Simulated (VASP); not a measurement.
# Li6ZrN (P4/nmm) in VASP: a series of runs

Runs on Li6ZrN. Level: PBE. Tasks: single point.

Program: VASP 6.6.1. These are calculated values, not measurements. Logs are shortened: lines on timing, memory, paths and dates and some standing lists are left out, and cuts for length are marked.

### Step 1. The cell of the first run

The structure is tetragonal, space group P4/nmm (No. 129). Conventional cell: a = 3.212 Å, b = 3.212 Å, c = 26.996 Å, α = 90.00°, β = 90.00°, γ = 90.00°. Within 3.9 Å of Li (site symmetry 4mm) lie 13 Li at 2.90 to 3.82 Å and 1 Zr at 3.82 Å. Li (site symmetry 4mm) has 14 Li at 2.94 to 3.82 Å within 3.9 Å. Li (site symmetry 4mm) has 1 N at 2.02 Å within 2.7 Å. Within 3.9 Å of Li (site symmetry 4mm) lie 14 Li at 2.94 to 3.78 Å. Li (site symmetry 4mm) has 14 Li at 2.96 to 3.79 Å within 3.9 Å. Li (site symmetry 4mm) has 14 Li at 2.95 to 3.81 Å within 3.9 Å. Zr (site symmetry 4mm) has 5 N at 2.22 to 2.27 Å within 2.9 Å. N (site symmetry 4mm) has 1 Li at 2.02 Å and 5 Zr at 2.22 to 2.27 Å within 2.7 Å.

### Step 2. Single point, PBE (17.41 Å³/atom)

INCAR reads:

```
ALGO = Normal ; EDIFF = 1E-6
ENCUT = 520 ; GGA = PE
ISIF = 2 ; ISMEAR = 0
LASPH = T ; LCHARG = F
LREAL = Auto ; LWAVE = F
NBANDS = 49 ; NELM = 60
PREC = Accurate ; SIGMA = 0.1
```

KPOINTS reads:

```
k-points
0
Gamma
  10 10 2
```

POSCAR reads:

```
Li6ZrN
1.0
    3.2124540149      0.0000000000      0.0000000000
    0.0000000000      3.2124540149      0.0000000000
    0.0000000000      0.0000000000     26.9959679286
Li Zr N
12 2 2
Direct
    0.0000000000      0.5000000000      0.8174605382
    0.0000000000      0.5000000000      0.6759159861
    0.5000000000      0.0000000000      0.1825394618
    0.5000000000      0.0000000000      0.3240840139
    0.5000000000      0.0000000000      0.8840748068
    0.0000000000      0.5000000000      0.1159251932
    0.5000000000      0.0000000000      0.7452994680
    0.5000000000      0.0000000000      0.6053520653
    0.5000000000      0.0000000000      0.4651347311
    0.0000000000      0.5000000000      0.3946479347
    0.0000000000      0.5000000000      0.2547005320
    0.0000000000      0.5000000000      0.5348652689
    0.5000000000      0.0000000000      0.0411772697
    0.0000000000      0.5000000000      0.9588227303
    0.5000000000      0.0000000000      0.9588908352
    0.0000000000      0.5000000000      0.0411091648
```

Potentials or basis: VASP PAW PBE potentials, release 64 (Li_sv, Zr_sv, N).

The run is started by

```console
cat potpaw_PBE.64/Li_sv/POTCAR potpaw_PBE.64/Zr_sv/POTCAR potpaw_PBE.64/N/POTCAR > POTCAR
mpirun -np 1 vasp_std > vasp.out
```

OUTCAR:

```text
EDIFF = 1E-6
   ENCUT = 520
   GGA = PE
   ISIF = 2
   ISMEAR = 0
   LASPH = T
   LREAL = Auto
   NELM = 60
   PREC = Accurate

 ion  position               nearest neighbor table
   1  0.000  0.500  0.817-
   2  0.000  0.500  0.676-
   3  0.500  0.000  0.183-
   4  0.500  0.000  0.324-
   5  0.500  0.000  0.884-  15 2.02  14 3.04  14 3.04  14 3.04  14 3.04
   6  0.000  0.500  0.116-  16 2.02  13 3.04  13 3.04  13 3.04  13 3.04
   7  0.500  0.000  0.745-
   8  0.500  0.000  0.605-
   9  0.500  0.000  0.465-
  10  0.000  0.500  0.395-
  11  0.000  0.500  0.255-
  12  0.000  0.500  0.535-
  13  0.500  0.000  0.041-  15 2.22  16 2.27  16 2.27  16 2.27  16 2.27   6 3.04   6 3.04   6 3.04
                             6 3.04  14 3.18  14 3.18  14 3.18  14 3.18
  14  0.000  0.500  0.959-  16 2.22  15 2.27  15 2.27  15 2.27  15 2.27   5 3.04   5 3.04   5 3.04
                             5 3.04  13 3.18  13 3.18  13 3.18  13 3.18
  15  0.500  0.000  0.959-   5 2.02  13 2.22  14 2.27  14 2.27  14 2.27  14 2.27
  16  0.000  0.500  0.041-   6 2.02  14 2.22  13 2.27  13 2.27  13 2.27  13 2.27

  LATTYP: Found a simple tetragonal cell.
 ALAT       =     3.2124540149
 C/A-ratio  =     8.4035344330

  Lattice vectors:

 A1 = (   3.2124540149,   0.0000000000,   0.0000000000)
 A2 = (   0.0000000000,   3.2124540149,   0.0000000000)
 A3 = (   0.0000000000,   0.0000000000,  26.9959679286)

Analysis of symmetry for initial positions (statically):
=====================================================================
 Subroutine PRICEL returns:
 Original cell was already a primitive cell.

 Routine SETGRP: Setting up the symmetry group for a
 simple tetragonal supercell.

 Subroutine GETGRP returns: Found 16 space group operations
 (whereof  8 operations were pure point group operations)
 out of a pool of 16 trial point group operations.

The static configuration has the point symmetry D_2d.
 The point group associated with its full space group is D_4h.

Analysis of symmetry for dynamics (positions and initial velocities):
=====================================================================
 Subroutine PRICEL returns:
 Original cell was already a primitive cell.

 Routine SETGRP: Setting up the symmetry group for a
 simple tetragonal supercell.

 Subroutine GETGRP returns: Found 16 space group operations
 (whereof  8 operations were pure point group operations)
 out of a pool of 16 trial point group operations.

The dynamic configuration has the point symmetry D_2d.
 The point group associated with its full space group is D_4h.

 Subroutine INISYM returns: Found 16 space group operations
 (whereof  8 operations are pure point group operations),
 and found     1 'primitive' translations

----------------------------------------------------------------------------------------

                                     Primitive cell

  volume of cell :     278.5946

  direct lattice vectors                    reciprocal lattice vectors
     3.212454015  0.000000000  0.000000000     0.311288503  0.000000000  0.000000000
     0.000000000  3.212454015  0.000000000     0.000000000  0.311288503  0.000000000
     0.000000000  0.000000000 26.995967929     0.000000000  0.000000000  0.037042569

  length of vectors
     3.212454015  3.212454015 26.995967929     0.311288503  0.311288503  0.037042569

  position of ions in fractional coordinates (direct lattice)
     0.000000000  0.500000000  0.817460538
     0.000000000  0.500000000  0.675915986
     0.500000000  0.000000000  0.182539462
     0.500000000  0.000000000  0.324084014
     0.500000000  0.000000000  0.884074807
     0.000000000  0.500000000  0.115925193
[... 8 lines left out ...]
     0.500000000  0.000000000  0.958890835
     0.000000000  0.500000000  0.041109165

  ion indices of the primitive-cell ions
   primitive index   ion index
                 1           1
                 2           2
                 3           3
                 4           4
                 5           5
                 6           6
[... 8 lines left out ...]
                15          15
                16          16

----------------------------------------------------------------------------------------

 KPOINTS: k-points

Automatic generation of k-mesh.
 Grid dimensions read from file:
 generate k-points for:   10   10    2

 Generating k-lattice:

  Cartesian coordinates                     Fractional coordinates (reciprocal lattice)
     0.031128850  0.000000000  0.000000000     0.100000000  0.000000000  0.000000000
     0.000000000  0.031128850  0.000000000     0.000000000  0.100000000  0.000000000
     0.000000000  0.000000000  0.018521284     0.000000000  0.000000000  0.500000000

  Length of vectors
     0.031128850  0.031128850  0.018521284

  Shift w.r.t. Gamma in fractional coordinates (k-lattice)
     0.000000000  0.000000000  0.000000000

 Subroutine IBZKPT returns following result:
 ===========================================

 Found     42 irreducible k-points:

 Following reciprocal coordinates:
            Coordinates               Weight
  0.000000  0.000000  0.000000      1.000000
  0.100000  0.000000  0.000000      4.000000
  0.200000  0.000000  0.000000      4.000000
  0.300000  0.000000  0.000000      4.000000
  0.400000  0.000000  0.000000      4.000000
  0.500000  0.000000  0.000000      2.000000
[... 16 lines left out ...]
  0.100000  0.000000  0.500000      4.000000
  0.200000  0.000000  0.500000      4.000000
 [... further k-points ...]
   k-points           NKPTS =     42   k-points in BZ     NKDIM =     42   number of bands    NBANDS=     49
   number of dos      NEDOS =    301   number of ions     NIONS =     16
   total plane-waves  NPLWV = 120960
   dimension x,y,z NGX =    24 NGY =   24 NGZ =  210
   dimension x,y,z NGXF=    48 NGYF=   48 NGZF=  420
   ions per type =              12   2   2
   NGX,Y,Z   is equivalent  to a cutoff of  12.42, 12.42, 12.93 a.u.
   NGXF,Y,Z  is equivalent  to a cutoff of  24.84, 24.84, 25.86 a.u.
 SYSTEM =  unknown system
   PREC   = accura    normal or accurate (medium, high low for compatibility)
   ISTART =      0    job   : 0-new  1-cont  2-samecut
   ICHARG =      2    charge: 1-file 2-atom 10-const
   ISPIN  =      1    spin polarized calculation?
   LNONCOLLINEAR =      F non collinear calculations
   LSORBIT =      F    spin-orbit coupling
   LASPH  =      T    aspherical Exc in radial PAW
   ENCUT  =  520.0 eV  38.22 Ry    6.18 a.u.   5.97  5.97 50.19*2*pi/ulx,y,z
   NELM   =     60;   NELMIN=  2; NELMDL= -5     # of ELM steps
   EDIFF  = 0.1E-05   stopping-criterion for ELM
   LREAL  =      T    real-space projection
   EDIFFG = 0.1E-04   stopping-criterion for IOM
   NSW    =      0    number of steps for IOM
[... 5 lines left out ...]
   TEBEG  =    0.0;   TEEND  =   0.0 temperature during run
   PSTRESS=    0.0 pullay stress
   NELECT =      70.0000    total number of electrons
   NUPDOWN=      -1.0000    fix difference up-down
   EMIN   =  10.00;   EMAX   =-10.00  energy-range for DOS
   EFERMI =   0.00;   METHOD = LEGACY
   ISMEAR =     0;   SIGMA  =   0.10  broadening in eV -4-tet -1-fermi 0-gaus
   EFERMI_NEDOS =   21; number of points for ismear=-14 and -15
   IALGO  =     38    algorithm
   IMIX   =      4    mixing-type and parameters
     AMIX     =   0.40;   BMIX     =  1.00
     AMIX_MAG =   1.60;   BMIX_MAG =  1.00
  volume/ion in A,a.u.               =      17.41       117.50
  Fermi-wavevector in a.u.,A,eV,Ry     =   1.033039  1.952160 14.519715  1.067169
  Thomas-Fermi vector in A             =   2.167266
   LORBIT       =      0    0 simple, 1 ext, 2 COOP (PROOUT), +10 PAW based schemes
   GGA     = PE    functional components
   LHFCALC =     F    Hartree Fock is set to
   AEXX    =    0.0000 exact exchange contribution
   IVDW    =     0    specifies the selected vdW correction
   LEPSILON=     F    determine dielectric tensor
   LRPA    =     F    only Hartree local field effects (RPA)
 non-spin polarized calculation
 Gauss-broadening in eV      SIGMA  =   0.10
  energy-cutoff  :      520.00
  volume of cell :      278.59
 maximum number of plane-waves:      7576
 NGX is ok and might be reduce to    24

 number of electron      69.9999928 magnetization

 Free energy of the ion-electron system (eV)
  ---------------------------------------------------
  ext. energy  EPLUGINS =         0.00000000
  ---------------------------------------------------
  free energy    TOTEN  =       -63.40455962 eV

  energy without entropy =      -63.37662398  energy(sigma->0) =      -63.39059180

 E-fermi :   2.6107     XC(G=0):  -8.1053

 val. band max:        2.5886962050   @ k =   0.2000   0.0000   0.0000
 cond. band min:       2.6192524350   @ k =   0.3000   0.0000   0.5000
 fundamental gap:      0.0305562299
 Fermi energy:         2.6106826635

 k-point     1 :       0.0000    0.0000    0.0000
  band No.  band energies     occupation
      1     -46.6651      2.00000
      2     -46.5454      2.00000
      3     -43.8713      2.00000
      4     -43.8668      2.00000
      5     -43.8628      2.00000
      6     -43.8545      2.00000
[... 39 lines left out ...]
     46       5.9870      0.00000
     47       6.3715      0.00000

 k-point     2 :       0.1000    0.0000    0.0000
  band No.  band energies     occupation
      1     -46.6572      2.00000
      2     -46.5432      2.00000
      3     -43.8702      2.00000
      4     -43.8659      2.00000
      5     -43.8621      2.00000
      6     -43.8541      2.00000
[... 39 lines left out ...]
     46       6.2717      0.00000
     47       6.3857      0.00000

 k-point     3 :       0.2000    0.0000    0.0000
  band No.  band energies     occupation
      1     -46.6355      2.00000
      2     -46.5383      2.00000
      3     -43.8671      2.00000
      4     -43.8632      2.00000
      5     -43.8601      2.00000
      6     -43.8531      2.00000
[... 39 lines left out ...]
     46       6.2275      0.00000
     47       6.4432      0.00000

 k-point     4 :       0.3000    0.0000    0.0000
  band No.  band energies     occupation
      1     -46.6058      2.00000
      2     -46.5350      2.00000
      3     -43.8625      2.00000
      4     -43.8593      2.00000
      5     -43.8573      2.00000
      6     -43.8519      2.00000
[... 939 lines left out ...]
     46       5.9870      0.00000
     47       6.2927      0.00000

 k-point    23 :       0.1000    0.0000    0.5000
  band No.  band energies     occupation
      1     -46.6572      2.00000
      2     -46.5432      2.00000
      3     -43.8702      2.00000
      4     -43.8659      2.00000
      5     -43.8621      2.00000
      6     -43.8541      2.00000
[... 39 lines left out ...]
     46       6.2717      0.00000
     47       6.3858      0.00000

 k-point    24 :       0.2000    0.0000    0.5000
  band No.  band energies     occupation
      1     -46.6355      2.00000
      2     -46.5383      2.00000
      3     -43.8671      2.00000
      4     -43.8632      2.00000
      5     -43.8601      2.00000
      6     -43.8531      2.00000
[... 39 lines left out ...]
     46       6.2275      0.00000
     47       6.5997      0.00000

 [... further k-points ...]

 [bands above 47 left out]

------------------------ aborting loop because EDIFF is reached ----------------------------------------

  FORCE on cell =-STRESS in cart. coord.  units (eV):
  Direction    XX          YY          ZZ          XY          YZ          ZX
  --------------------------------------------------------------------------------------
  -------------------------------------------------------------------------------------
  Total        0.9852459      0.9852459      0.9035309      0.0000000      0.0000000      0.0000000
  in kB        5.6660769      5.6660769      5.1961399      0.0000000      0.0000000      0.0000000
  external PRESSURE =       5.5094312 kB  Pullay stress =       0.0000000 kB

 VOLUME and BASIS-vectors are now :
 -----------------------------------------------------------------------------
  energy-cutoff  :      520.00
  volume of cell :      278.59
      direct lattice vectors                 reciprocal lattice vectors
     3.212454015  0.000000000  0.000000000     0.311288503  0.000000000  0.000000000
     0.000000000  3.212454015  0.000000000     0.000000000  0.311288503  0.000000000
     0.000000000  0.000000000 26.995967929     0.000000000  0.000000000  0.037042569

 POSITION                                       TOTAL-FORCE (eV/Angst)
 -----------------------------------------------------------------------------------
      0.00000      1.60623     22.06814        -0.000000      0.000000     -0.005812
      0.00000      1.60623     18.24701        -0.000000      0.000000      0.002892
      1.60623      0.00000      4.92783         0.000000      0.000000      0.005812
      1.60623      0.00000      8.74896         0.000000      0.000000     -0.002892
      1.60623      0.00000     23.86646         0.000000      0.000000     -0.009874
      0.00000      1.60623      3.12951        -0.000000     -0.000000      0.009874
[... 8 lines left out ...]
      1.60623      0.00000     25.88619         0.000000      0.000000      0.004534
      0.00000      1.60623      1.10978         0.000000      0.000000     -0.004534
 -----------------------------------------------------------------------------------
    total drift:                                0.000000      0.000000      0.000000

  FREE ENERGIE OF THE ION-ELECTRON SYSTEM (eV)
  ---------------------------------------------------
  free  energy   TOTEN  =       -63.4045596152 eV

  energy  without entropy=      -63.3766239782  energy(sigma->0) =      -63.39059180
```

Run time: 6.3 min. Hardware: 1 thread of Intel Xeon 6975P-C (Granite Rapids), shared host; peak memory 0.54 GiB.

What came out:

```
Free energy            : -63.4046 eV
Largest force          : 0.012 eV/Å
Band gap on the k mesh : zero (bands 35 and 36 overlap by 2.70 eV)
```

Forces on the atoms (eV/Å):
```
Li   0.000  0.000 -0.006
Li   0.000  0.000  0.003
Li   0.000  0.000  0.006
Li   0.000  0.000 -0.003
Li   0.000  0.000 -0.010
Li   0.000  0.000  0.010
Li   0.000  0.000 -0.003
Li   0.000  0.000 -0.005
Li   0.000  0.000 -0.008
Li   0.000  0.000  0.005
Li   0.000  0.000  0.003
Li   0.000  0.000  0.008
Zr   0.000  0.000  0.012
Zr   0.000  0.000 -0.012
N    0.000  0.000  0.005
N    0.000  0.000 -0.005
```

Caveat: the cutoff is under 1.25 times the usual one of these potentials, so pressure, stress and relaxed cells hold a basis-set (Pulay) error.

### Step 3. Single point, PBE

This run uses another cell than the first one, of 17.95 Å³/atom.

INCAR reads:

```
  PREC = Accurate
  ENCUT = 520
  EDIFF = 1E-7
  ISMEAR = 0
  SIGMA = 0.1
  LREAL = Auto
  LASPH = T
  NELM = 60
  ALGO = Normal
  ISIF = 2
  LWAVE = F
  LCHARG = F
  GGA = PE
  NBANDS = 49
```

KPOINTS reads:

```
Automatic mesh
0
Gamma
  10 10 2
```

POSCAR reads:

```
Li6ZrN
1.0
    3.2168257527      0.0000000000      0.0000000000
    0.0000000000      3.2168257527      0.0000000000
    0.0000000000      0.0000000000     27.7553005643
Li Zr N
12 2 2
Direct
    0.0000000000      0.5000000000      0.8203071962
    0.0000000000      0.5000000000      0.6773423388
    0.5000000000      0.0000000000      0.1796928038
    0.5000000000      0.0000000000      0.3226576612
    0.5000000000      0.0000000000      0.8868985762
    0.0000000000      0.5000000000      0.1131014238
    0.5000000000      0.0000000000      0.7473800774
    0.5000000000      0.0000000000      0.6063332675
    0.5000000000      0.0000000000      0.4648778288
    0.0000000000      0.5000000000      0.3936667325
    0.0000000000      0.5000000000      0.2526199226
    0.0000000000      0.5000000000      0.5351221712
    0.5000000000      0.0000000000      0.0399978558
    0.0000000000      0.5000000000      0.9600021442
    0.5000000000      0.0000000000      0.9599360555
    0.0000000000      0.5000000000      0.0400639445
```

Potentials or basis: VASP PAW PBE potentials, release 64 (Li_sv, Zr_sv, N).

The run is started by

```console
cat potpaw_PBE.64/Li_sv/POTCAR potpaw_PBE.64/Zr_sv/POTCAR potpaw_PBE.64/N/POTCAR > POTCAR
mpirun -np 1 vasp_std > vasp.out
```

Run time: 8.3 min. Hardware: 1 thread of Intel Xeon 6975P-C (Granite Rapids), shared host; peak memory 0.55 GiB.

Results (log left out):

* Free energy: -63.4223 eV
* Largest force: 0.016 eV/Å
* Band gap on the k mesh: zero (bands 35 and 36 overlap by 2.83 eV)

Forces in eV/Å, atoms in the order of the input:
```
Li   0.000  0.000 -0.002
Li   0.000  0.000  0.001
Li   0.000  0.000  0.002
Li   0.000  0.000 -0.001
Li   0.000  0.000 -0.003
Li   0.000  0.000  0.003
Li   0.000  0.000 -0.004
Li   0.000  0.000 -0.006
Li   0.000  0.000  0.002
Li   0.000  0.000  0.006
Li   0.000  0.000  0.004
Li   0.000  0.000 -0.002
Zr   0.000  0.000  0.016
Zr   0.000  0.000 -0.016
N    0.000  0.000 -0.003
N    0.000  0.000  0.003
```

Levels at points of the mesh, in eV from the Fermi level:
```
           k point  band 31  band 32  band 33  band 34  band 35  band 36  band 37  band 38  band 39  band 40
(0.00, 0.00, 0.00)    -2.65    -2.52    -2.52    -2.45    -1.69    -1.41    -0.92    -0.36     0.00     1.22
(0.50, 0.00, 0.00)    -0.71    -0.71    -0.61    -0.61    -0.36    -0.36    -0.21    -0.21    -0.02    -0.02
(0.50, 0.50, 0.00)     1.00     1.00     1.01     1.01     1.42     1.42     1.57     1.57     2.34     2.34
(0.00, 0.00, 0.50)    -2.65    -2.52    -2.52    -2.24    -1.97    -1.05    -0.92    -0.77     0.43     0.85
(0.50, 0.00, 0.50)    -0.74    -0.74    -0.56    -0.56    -0.42    -0.42    -0.16    -0.16    -0.04    -0.04
(0.50, 0.50, 0.50)     0.94     0.94     1.15     1.15     1.23     1.23     1.81     1.81     2.04     2.04
```

Caveat: the cutoff is under 1.25 times the usual one of these potentials, so pressure, stress and relaxed cells hold a basis-set (Pulay) error.

The gap in the log of VASP goes by the Fermi energy; the results here count the filled bands.